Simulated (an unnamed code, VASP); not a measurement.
## One calculation of AgCl, two programs

The input POSCAR:

```
AgCl
1.0
    1.8815888763     -5.6109709945      0.0000000000
    1.8815888763      5.6109709945      0.0000000000
    0.0000000000      0.0000000000      3.9810812755
Ag Cl
2 2
Direct
    0.3957763087      0.6042236913      0.7500000000
    0.6042236913      0.3957763087      0.2500000000
    0.8659209901      0.1340790099      0.2500000000
    0.1340790099      0.8659209901      0.7500000000
```

File INCAR.step1:

```
  ALGO = Normal
  EDIFF = 1E-4
  ENCUT = 520
  GGA = PE
  ISMEAR = 0
  LASPH = True
  LCHARG = False
  LREAL = False
  LWAVE = True
  NBANDS = 26
  NELM = 60
  PREC = Accurate
  SIGMA = 0.01
```

The input INCAR.step2:

```
  ALGO = Normal
  EDIFF = 1E-6
  ENCUT = 520
  ISIF = 2
  ISMEAR = 0
  ISTART = 1
  LASPH = True
  LCHARG = True
  LELF = True
  LMIXTAU = True
  LREAL = False
  LVHAR = True
  LWAVE = False
  METAGGA = R2SCAN
  NBANDS = 26
  NELM = 60
  PREC = Accurate
  SIGMA = 0.01
```

Contents of KPOINTS:

```
k-points
0
Gamma
  6 6 6
```

Input for the unnamed code:

```yaml
crystal:
  lattice:
    - [1.8815888763, -5.6109709945, 0.0]
    - [1.8815888763, 5.6109709945, 0.0]
    - [0.0, 0.0, 3.9810812755]
  atoms:
    - { symbol: Ag, position: [0.3957763087, 0.6042236913, 0.75] }
    - { symbol: Ag, position: [0.6042236913, 0.3957763087, 0.25] }
    - { symbol: Cl, position: [0.8659209901, 0.1340790099, 0.25] }
    - { symbol: Cl, position: [0.1340790099, 0.8659209901, 0.75] }
kpoints:
  mp_grid: { grid: [6, 6, 6] }
hamiltonian:
  xc: r2scan
scf:
  occupations: { method: fixed }
  n_extra_bands: 5
output:
  forces: true
  stress: true
  eigenvalues: true
```

Alike in both runs: task single point; functional r2SCAN; k mesh 6 × 6 × 6; no spin polarisation.

```csv
,VASP,unnamed code
version,VASP 6.6.1,unnamed code
potentials or method,"VASP PAW PBE potentials, release 64 (Ag, Cl)","plane waves, PAW"
plane-wave cutoff (eV),520,500
occupations,"gaussian, width 0.01 eV",fixed
valence electrons in the cell,36,52
```

The unnamed code gave:

```
gap on the k mesh at the Fermi level (eV)                     : 1.01
pressure (GPa)                                                : -1.5
traceless stress, the component that is largest in VASP (GPa) : 0.35
rms of the force components (eV/Å)                            : 0.013
```

Question: Which values does VASP return?

Answer: gap on the k mesh at the Fermi level (eV): 0.96; pressure (GPa): -1.6; traceless stress, the component that is largest in VASP (GPa): 0.36; rms of the force components (eV/Å): 0.012.

VASP's potentials were made for PBE, not for r2SCAN. Atom by atom the forces differ by 0.002 eV/Å (rms over components). VASP's potentials hold 36 valence electrons a cell and the unnamed code's 52, so a difference there can come from the potentials and not from the codes.

Time and hardware:

|  | unnamed code | VASP |
| --- | --- | --- |
| wall time | 9.6 s | not given |
| run on | 2 threads | 1 core |
| processor | Arm Neoverse V2 | Intel Xeon Platinum 8488C (Sapphire Rapids) |
| launch command | `dft run input.yaml --threads 2 --pin off --max-ram 2764MiB --backend cpu --events-out ev --progress --plain --runs-dir out` | `mpirun -np 1 vasp_std > vasp.out` |

Each time is that of a single run on a host shared with other jobs, which can slow it. A time includes anything else that the run computed. The unnamed code was a development build. These times show the scale of the cost.
